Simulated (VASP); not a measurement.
# Zn3CdTe4 (P3m1) in VASP: a series of runs

Runs on Zn3CdTe4. Level: PBE. Tasks: single point.

All numbers are computed with VASP 6.6.1; they aren't measurements. Logs are shortened: lines on timing, memory, paths and dates and some standing lists are left out, and cuts for length are marked.

## (1) The cell of the first run

It takes space group P3m1 (No. 156, trigonal). Conventional cell: a = 4.385 Å, b = 4.385 Å, c = 14.517 Å, α = 90.00°, β = 90.00°, γ = 120.00°. Within 3.5 Å of Zn (site symmetry 3m) lie 4 Te at 2.66 to 2.68 Å. Zn (site symmetry 3m) has 4 Te at 2.66 to 2.67 Å within 3.5 Å. Zn (site symmetry 3m) has 4 Te at 2.65 to 2.67 Å within 3.5 Å. Within 3.7 Å of Cd (site symmetry 3m) lie 4 Te at 2.78 to 2.82 Å. Within 3.5 Å of Te (site symmetry 3m) lie 3 Zn at 2.67 Å and 1 Cd at 2.82 Å. Within 3.5 Å of Te (site symmetry 3m) lie 4 Zn at 2.66 to 2.67 Å. Te (site symmetry 3m) has 4 Zn at 2.66 to 2.68 Å within 3.5 Å. Within 3.5 Å of Te (site symmetry 3m) lie 1 Zn at 2.65 Å and 3 Cd at 2.78 Å.

## (2) Single point, PBE (30.21 Å³/atom)

Input file INCAR:

```
ALGO = Normal
EDIFF = 1E-6
ENCUT = 520
GGA = PE
ISIF = 2
ISMEAR = 0
LASPH = True
LCHARG = False
LREAL = False
LWAVE = False
NBANDS = 46
NELM = 80
PREC = Accurate
SIGMA = 0.02
```

Input file KPOINTS:

```
k-points
0
Gamma
  6 6 2
```

Input file POSCAR:

```
Zn3CdTe4
1.0
    4.3848064285      0.0000000000      0.0000000000
   -2.1924032143      3.7973537578      0.0000000000
    0.0000000000      0.0000000000     14.5165070556
Zn Cd Te
3 1 4
Direct
    0.3333333333      0.6666666667      0.5001399946
    0.6666666667      0.3333333333      0.2572976091
    0.6666666667      0.3333333333      0.7422407340
    0.3333333333      0.6666666667      0.0040233229
    0.3333333333      0.6666666667      0.1979830476
    0.3333333333      0.6666666667      0.6832163132
    0.6666666667      0.3333333333      0.4404464529
    0.6666666667      0.3333333333      0.9246525256
```

Potentials or basis: VASP PAW PBE potentials, release 64 (Zn, Cd, Te).

Launch:

```
cat potpaw_PBE.64/Zn/POTCAR potpaw_PBE.64/Cd/POTCAR potpaw_PBE.64/Te/POTCAR > POTCAR
mpirun -np 1 vasp_std > vasp.out
```

OUTCAR:

```text
EDIFF = 1E-6
   ENCUT = 520
   GGA = PE
   ISIF = 2
   ISMEAR = 0
   LASPH = True
   LREAL = False
   NELM = 80
   PREC = Accurate

 ion  position               nearest neighbor table
   1  0.333  0.667  0.500-   6 2.66   7 2.68   7 2.68   7 2.68
   2  0.667  0.333  0.257-   7 2.66   5 2.67   5 2.67   5 2.67
   3  0.667  0.333  0.742-   8 2.65   6 2.67   6 2.67   6 2.67
   4  0.333  0.667  0.004-   8 2.78   8 2.78   8 2.78   5 2.82
   5  0.333  0.667  0.198-   2 2.67   2 2.67   2 2.67   4 2.82
   6  0.333  0.667  0.683-   1 2.66   3 2.67   3 2.67   3 2.67
   7  0.667  0.333  0.440-   2 2.66   1 2.68   1 2.68   1 2.68
   8  0.667  0.333  0.925-   3 2.65   4 2.78   4 2.78   4 2.78

  LATTYP: Found a hexagonal cell.
 ALAT       =     4.3848064285
 C/A-ratio  =     3.3106380618

  Lattice vectors:

 A1 = (   4.3848064285,   0.0000000000,   0.0000000000)
 A2 = (  -2.1924032143,   3.7973537578,   0.0000000000)
 A3 = (   0.0000000000,   0.0000000000,  14.5165070556)

Analysis of symmetry for initial positions (statically):
=====================================================================
 Subroutine PRICEL returns:
 Original cell was already a primitive cell.

 Routine SETGRP: Setting up the symmetry group for a
 hexagonal supercell.

 Subroutine GETGRP returns: Found  6 space group operations
 (whereof  6 operations were pure point group operations)
 out of a pool of 24 trial point group operations.

The static configuration has the point symmetry C_3v.

Analysis of symmetry for dynamics (positions and initial velocities):
=====================================================================
 Subroutine PRICEL returns:
 Original cell was already a primitive cell.

 Routine SETGRP: Setting up the symmetry group for a
 hexagonal supercell.

 Subroutine GETGRP returns: Found  6 space group operations
 (whereof  6 operations were pure point group operations)
 out of a pool of 24 trial point group operations.

The dynamic configuration has the point symmetry C_3v.

 Subroutine INISYM returns: Found  6 space group operations
 (whereof  6 operations are pure point group operations),
 and found     1 'primitive' translations

----------------------------------------------------------------------------------------

                                     Primitive cell

  volume of cell :     241.7094

  direct lattice vectors                    reciprocal lattice vectors
     4.384806429  0.000000000  0.000000000     0.228060239  0.131670640  0.000000000
    -2.192403214  3.797353758  0.000000000     0.000000000  0.263341280  0.000000000
     0.000000000  0.000000000 14.516507056     0.000000000  0.000000000  0.068887095

  length of vectors
     4.384806429  4.384806429 14.516507056     0.263341280  0.263341280  0.068887095

  position of ions in fractional coordinates (direct lattice)
     0.333333333  0.666666667  0.500139995
     0.666666667  0.333333333  0.257297609
     0.666666667  0.333333333  0.742240734
     0.333333333  0.666666667  0.004023323
     0.333333333  0.666666667  0.197983048
     0.333333333  0.666666667  0.683216313
     0.666666667  0.333333333  0.440446453
     0.666666667  0.333333333  0.924652526

  ion indices of the primitive-cell ions
   primitive index   ion index
                 1           1
                 2           2
                 3           3
                 4           4
                 5           5
                 6           6
                 7           7
                 8           8

----------------------------------------------------------------------------------------

 KPOINTS: k-points

Automatic generation of k-mesh.
 Grid dimensions read from file:
 generate k-points for:    6    6    2

 Generating k-lattice:

  Cartesian coordinates                     Fractional coordinates (reciprocal lattice)
     0.038010040  0.021945107  0.000000000     0.166666667  0.000000000  0.000000000
     0.000000000  0.043890213  0.000000000     0.000000000  0.166666667  0.000000000
     0.000000000  0.000000000  0.034443547     0.000000000  0.000000000  0.500000000

  Length of vectors
     0.043890213  0.043890213  0.034443547

  Shift w.r.t. Gamma in fractional coordinates (k-lattice)
     0.000000000  0.000000000  0.000000000

 Subroutine IBZKPT returns following result:
 ===========================================

 Found     14 irreducible k-points:

 Following reciprocal coordinates:
            Coordinates               Weight
  0.000000  0.000000  0.000000      1.000000
  0.166667  0.000000  0.000000      6.000000
  0.333333  0.000000  0.000000      6.000000
  0.500000 -0.000000  0.000000      3.000000
  0.166667  0.166667  0.000000      6.000000
  0.333333  0.166667  0.000000     12.000000
  0.333333  0.333333  0.000000      2.000000
  0.000000  0.000000  0.500000      1.000000
  0.166667  0.000000  0.500000      6.000000
  0.333333  0.000000  0.500000      6.000000
  0.500000 -0.000000  0.500000      3.000000
  0.166667  0.166667  0.500000      6.000000
  0.333333  0.166667  0.500000     12.000000
  0.333333  0.333333  0.500000      2.000000
   k-points           NKPTS =     14   k-points in BZ     NKDIM =     14   number of bands    NBANDS=     46
   number of dos      NEDOS =    301   number of ions     NIONS =      8
   total plane-waves  NPLWV = 139968
   dimension x,y,z NGX =    36 NGY =   36 NGZ =  108
   dimension x,y,z NGXF=    72 NGYF=   72 NGZF=  216
   ions per type =               3   1   4
   NGX,Y,Z   is equivalent  to a cutoff of  13.65, 13.65, 12.37 a.u.
   NGXF,Y,Z  is equivalent  to a cutoff of  27.30, 27.30, 24.74 a.u.
 SYSTEM =  unknown system
   PREC   = accura    normal or accurate (medium, high low for compatibility)
   ISTART =      0    job   : 0-new  1-cont  2-samecut
   ICHARG =      2    charge: 1-file 2-atom 10-const
   ISPIN  =      1    spin polarized calculation?
   LNONCOLLINEAR =      F non collinear calculations
   LSORBIT =      F    spin-orbit coupling
   LASPH  =      T    aspherical Exc in radial PAW
   ENCUT  =  520.0 eV  38.22 Ry    6.18 a.u.   8.15  8.15 26.99*2*pi/ulx,y,z
   NELM   =     80;   NELMIN=  2; NELMDL= -5     # of ELM steps
   EDIFF  = 0.1E-05   stopping-criterion for ELM
   LREAL  =      F    real-space projection
   EDIFFG = 0.1E-04   stopping-criterion for IOM
   NSW    =      0    number of steps for IOM
   IBRION =     -1    ionic relax: 0-MD 1-quasi-New 2-CG
   NFREE  =      0    steps in history (QN), initial steepest desc. (CG)
   ISIF   =      2    stress and relaxation
   ISYM   =      2    0-nonsym 1-usesym 2-fastsym
   POTIM  = 0.5000    time-step for ionic-motion
   TEBEG  =    0.0;   TEEND  =   0.0 temperature during run
   PSTRESS=    0.0 pullay stress
   NELECT =      72.0000    total number of electrons
   NUPDOWN=      -1.0000    fix difference up-down
   EMIN   =  10.00;   EMAX   =-10.00  energy-range for DOS
   EFERMI =   0.00;   METHOD = LEGACY
   ISMEAR =     0;   SIGMA  =   0.02  broadening in eV -4-tet -1-fermi 0-gaus
   EFERMI_NEDOS =   21; number of points for ismear=-14 and -15
   IALGO  =     38    algorithm
   IMIX   =      4    mixing-type and parameters
     AMIX     =   0.40;   BMIX     =  1.00
     AMIX_MAG =   1.60;   BMIX_MAG =  1.00
  volume/ion in A,a.u.               =      30.21       203.89
  Fermi-wavevector in a.u.,A,eV,Ry     =   1.093338  2.066109 16.264242  1.195388
  Thomas-Fermi vector in A             =   2.229621
   LORBIT       =      0    0 simple, 1 ext, 2 COOP (PROOUT), +10 PAW based schemes
   GGA     = PE    functional components
   LHFCALC =     F    Hartree Fock is set to
   AEXX    =    0.0000 exact exchange contribution
   IVDW    =     0    specifies the selected vdW correction
   LEPSILON=     F    determine dielectric tensor
   LRPA    =     F    only Hartree local field effects (RPA)
 non-spin polarized calculation
 Gauss-broadening in eV      SIGMA  =   0.02
  energy-cutoff  :      520.00
  volume of cell :      241.71
 maximum number of plane-waves:      6546
 NGX is ok and might be reduce to    36

 number of electron      72.0000011 magnetization

 Free energy of the ion-electron system (eV)
  ---------------------------------------------------
  ext. energy  EPLUGINS =         0.00000000
  ---------------------------------------------------
  free energy    TOTEN  =       -20.17164535 eV

  energy without entropy =      -20.17164535  energy(sigma->0) =      -20.17164535

 E-fermi :   3.1075     XC(G=0):  -8.7849

 val. band max:        2.9857249506   @ k =   0.0000   0.0000   0.0000
 cond. band min:       3.8602711897   @ k =   0.0000   0.0000   0.0000
 fundamental gap:      0.8745462390
 Fermi energy:         3.1075344901

 k-point     1 :       0.0000    0.0000    0.0000
  band No.  band energies     occupation
      1      -8.7383      2.00000
      2      -8.4459      2.00000
      3      -8.2604      2.00000
      4      -7.9410      2.00000
      5      -5.3890      2.00000
      6      -5.3890      2.00000
[... 38 lines left out ...]
     45       7.6233      0.00000
     46       7.9244      0.00000

 k-point     2 :       0.1667    0.0000    0.0000
  band No.  band energies     occupation
      1      -8.5903      2.00000
      2      -8.3205      2.00000
      3      -8.1542      2.00000
      4      -7.8713      2.00000
      5      -5.3679      2.00000
      6      -5.3391      2.00000
[... 38 lines left out ...]
     45       7.7606      0.00000
     46       8.2821      0.00000

 k-point     3 :       0.3333    0.0000    0.0000
  band No.  band energies     occupation
      1      -8.2357      2.00000
      2      -8.0409      2.00000
      3      -7.9353      2.00000
      4      -7.7486      2.00000
      5      -5.3346      2.00000
      6      -5.2722      2.00000
[... 528 lines left out ...]
     45       8.0156      0.00000
     46       8.3661      0.00000

 k-point    14 :       0.3333    0.3333    0.5000
  band No.  band energies     occupation
      1      -7.8200      2.00000
      2      -7.7978      2.00000
      3      -7.7798      2.00000
      4      -7.7710      2.00000
      5      -5.3435      2.00000
      6      -5.1932      2.00000
[... 38 lines left out ...]
     45       8.7612      0.00000
     46       9.2061      0.00000

------------------------ aborting loop because EDIFF is reached ----------------------------------------

  FORCE on cell =-STRESS in cart. coord.  units (eV):
  Direction    XX          YY          ZZ          XY          YZ          ZX
  --------------------------------------------------------------------------------------
  -------------------------------------------------------------------------------------
  Total        2.1268288      2.1268288      2.1470832     -0.0000000     -0.0000000     -0.0000000
  in kB       14.0977402     14.0977402     14.2319969     -0.0000000     -0.0000000     -0.0000000
  external PRESSURE =      14.1424924 kB  Pullay stress =       0.0000000 kB

 VOLUME and BASIS-vectors are now :
 -----------------------------------------------------------------------------
  energy-cutoff  :      520.00
  volume of cell :      241.71
      direct lattice vectors                 reciprocal lattice vectors
     4.384806429  0.000000000  0.000000000     0.228060239  0.131670640  0.000000000
    -2.192403214  3.797353758  0.000000000     0.000000000  0.263341280  0.000000000
     0.000000000  0.000000000 14.516507056     0.000000000  0.000000000  0.068887095

 POSITION                                       TOTAL-FORCE (eV/Angst)
 -----------------------------------------------------------------------------------
     -0.00000      2.53157      7.26029        -0.000000      0.000000     -0.000887
      2.19240      1.26578      3.73506         0.000000     -0.000000      0.000499
      2.19240      1.26578     10.77474        -0.000000     -0.000000     -0.002144
     -0.00000      2.53157      0.05840        -0.000000     -0.000000      0.004787
     -0.00000      2.53157      2.87402        -0.000000     -0.000000      0.008804
     -0.00000      2.53157      9.91791         0.000000     -0.000000     -0.001088
      2.19240      1.26578      6.39374         0.000000     -0.000000      0.000444
      2.19240      1.26578     13.42272         0.000000     -0.000000     -0.010415
 -----------------------------------------------------------------------------------
    total drift:                               -0.000001     -0.000001     -0.005965

  FREE ENERGIE OF THE ION-ELECTRON SYSTEM (eV)
  ---------------------------------------------------
  free  energy   TOTEN  =       -20.1716453521 eV

  energy  without entropy=      -20.1716453521  energy(sigma->0) =      -20.17164535
```

Wall time 2.8 min (1 thread of Intel Xeon 8481C, shared host); peak memory 0.46 GiB.

What came out:

```yaml
Free_energy: -20.1716 eV
Pressure: 1.4 GPa
Largest_force: 0.010 eV/Å
Band_gap_on_the_k_mesh: 0.87 eV
```

Forces on the atoms (eV/Å):
```
Zn   0.000  0.000 -0.001
Zn   0.000  0.000  0.000
Zn   0.000  0.000 -0.002
Cd   0.000  0.000  0.005
Te   0.000  0.000  0.009
Te   0.000  0.000 -0.001
Te   0.000  0.000  0.000
Te   0.000  0.000 -0.010
```

Caveat: spin-orbit coupling is left out, which moves the levels of the heavy elements. A k mesh can miss the band edges.

## (3) Single point, PBE

This run uses another cell than the first one, of 31.15 Å³/atom.

Input file INCAR:

```
SYSTEM = Zn3CdTe4
PREC = Accurate
ENCUT = 520
EDIFF = 1E-7
ISMEAR = 0
SIGMA = 0.1
LREAL = .False.
LASPH = .True.
NELM = 60
ALGO = Normal
ISIF = 2
LWAVE = .False.
LCHARG = .False.
GGA = PE
NBANDS = 46
```

Input file KPOINTS:

```
Automatic mesh
0
Gamma
  6 6 2
  0 0 0
```

Input file POSCAR:

```
Zn3CdTe4
1.0
    4.4318828000      0.0000000000      0.0000000000
   -2.2159414000      3.8381231000      0.0000000000
    0.0000000000      0.0000000000     14.6492271000
Zn Cd Te
3 1 4
Direct
    0.3333333000      0.6666667000      0.5001730000
    0.6666667000      0.3333333000      0.2572110000
    0.6666667000      0.3333333000      0.7424750000
    0.3333333000      0.6666667000      0.0034490000
    0.3333333000      0.6666667000      0.1978140000
    0.3333333000      0.6666667000      0.6833560000
    0.6666667000      0.3333333000      0.4404490000
    0.6666667000      0.3333333000      0.9250730000
```

Potentials or basis: VASP PAW PBE potentials, release 64 (Zn, Cd, Te).

Launch:

```
cat potpaw_PBE.64/Zn/POTCAR potpaw_PBE.64/Cd/POTCAR potpaw_PBE.64/Te/POTCAR > POTCAR
mpirun -np 1 vasp_std > vasp.out
```

It took 2.5 min on 1 thread of Intel Xeon 8481C, shared host; peak memory 0.46 GiB.

It converged, with:

| Quantity | Value |
| --- | --- |
| Free energy | -20.2055 eV |
| Pressure | 0.1 GPa |
| Largest force | 0.010 eV/Å |
| Band gap on the k mesh | 0.77 eV |

Forces on the atoms (eV/Å):
```
Zn   0.000  0.000 -0.002
Zn   0.000  0.000 -0.002
Zn   0.000  0.000 -0.001
Cd   0.000  0.000  0.004
Te   0.000  0.000  0.007
Te   0.000  0.000  0.001
Te   0.000  0.000  0.003
Te   0.000  0.000 -0.010
```

Levels at points of the mesh, in eV from the valence-band top:
```csv
k point,band 33,band 34,band 35,band 36,band 37,band 38,band 39,band 40
"(0.00, 0.00, 0.00)",-0.45,-0.24,0.00,0.00,0.77,1.34,1.72,2.36
"(0.50, 0.00, 0.00)",-1.66,-1.60,-1.41,-0.83,1.92,1.96,2.20,2.58
"(0.00, 0.00, 0.50)",-0.33,-0.33,-0.05,-0.05,1.33,1.55,1.71,2.21
"(0.50, 0.00, 0.50)",-1.44,-1.41,-1.20,-0.93,1.92,1.99,2.05,2.43
```

Caveat: semilocal functionals underestimate gaps, and a narrow one can read as zero; spin-orbit coupling is left out, which moves the levels of the heavy elements.

[end of part 1 of 2]
